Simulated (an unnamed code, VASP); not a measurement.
Ga24H3N25 in VASP and in the unnamed code

```
CELL_PARAMETERS angstrom
9.56700 0.00000 0.00000
0.00000 10.37000 0.00000
0.00000 0.00000 19.18234
ATOMIC_POSITIONS crystal
Ga 0.16667 0.00000 0.13033
Ga 0.00000 0.25000 0.17832
Ga 0.00002 0.00368 0.28229
Ga 0.16666 0.26876 0.31135
Ga 0.16667 0.50000 0.13033
Ga 0.00000 0.75000 0.17832
Ga 0.00001 0.50405 0.28182
Ga 0.16747 0.76794 0.31037
Ga 0.50000 0.00000 0.13033
Ga 0.33333 0.25000 0.17832
Ga 0.33334 0.00371 0.28015
Ga 0.49998 0.26940 0.31093
Ga 0.50000 0.50000 0.13033
Ga 0.33333 0.75000 0.17832
Ga 0.33262 0.50474 0.28109
Ga 0.50007 0.75587 0.32177
Ga 0.83333 0.00000 0.13033
Ga 0.66667 0.25000 0.17832
Ga 0.66664 0.00378 0.28028
Ga 0.83337 0.26876 0.31135
Ga 0.83333 0.50000 0.13033
Ga 0.66667 0.75000 0.17832
Ga 0.66737 0.50467 0.28112
Ga 0.83258 0.76795 0.31046
N 0.16667 0.18850 0.13033
N 0.00000 0.43850 0.17832
N 0.00001 0.18943 0.28111
N 0.16665 0.44335 0.32288
N 0.16667 0.68850 0.13033
N 0.00000 0.93850 0.17832
N 0.99999 0.68976 0.28074
N 0.16759 0.94283 0.32276
N 0.50000 0.18850 0.13033
N 0.33333 0.43850 0.17832
N 0.33320 0.18997 0.28081
N 0.49998 0.44422 0.32221
N 0.50000 0.68850 0.13033
N 0.33333 0.93850 0.17832
N 0.33388 0.69017 0.27982
N 0.49998 0.94303 0.32095
N 0.83333 0.18850 0.13033
N 0.66667 0.43850 0.17832
N 0.66681 0.19000 0.28084
N 0.83338 0.44334 0.32289
N 0.83333 0.68850 0.13033
N 0.66667 0.93850 0.17832
N 0.66615 0.69013 0.27989
N 0.83244 0.94285 0.32275
N 0.49726 0.79824 0.42423
H 0.49810 0.90418 0.38972
H 0.58247 0.77904 0.45448
H 0.40964 0.77843 0.45262
```

Alike in both runs: task single point; functional RPBE; k mesh 1 × 1 × 1; occupations gaussian, width 0.03 eV; no spin polarisation.

|  | VASP | unnamed code |
| --- | --- | --- |
| version | VASP 6.6.1 | unnamed code |
| potentials or method | VASP PAW PBE potentials, release 64 (Ga_d, N, H) | scalar-relativistic, plane waves, PAW |
| plane-wave cutoff (eV) | 520 | 420 |
| valence electrons in the cell | 440 | 440 |

|  | VASP | unnamed code | unnamed code less VASP |
| --- | --- | --- | --- |
| rms of the force components (eV/Å) | 0.610 | 0.606 | -0.0046 |

VASP's potentials were made for PBE, not for RPBE.

The k mesh is coarse, so the values compare programs but aren't converged.

Time and hardware:

- unnamed code: 3.9 s of wall time on 1 NVIDIA H100 GPU, with 4 threads of an AMD EPYC 7R13 (Zen 3).

Each time is that of a single run on a shared host, so it is rough. A run may also have computed things that aren't shown. The unnamed code was a development build. These times show the scale of the cost.
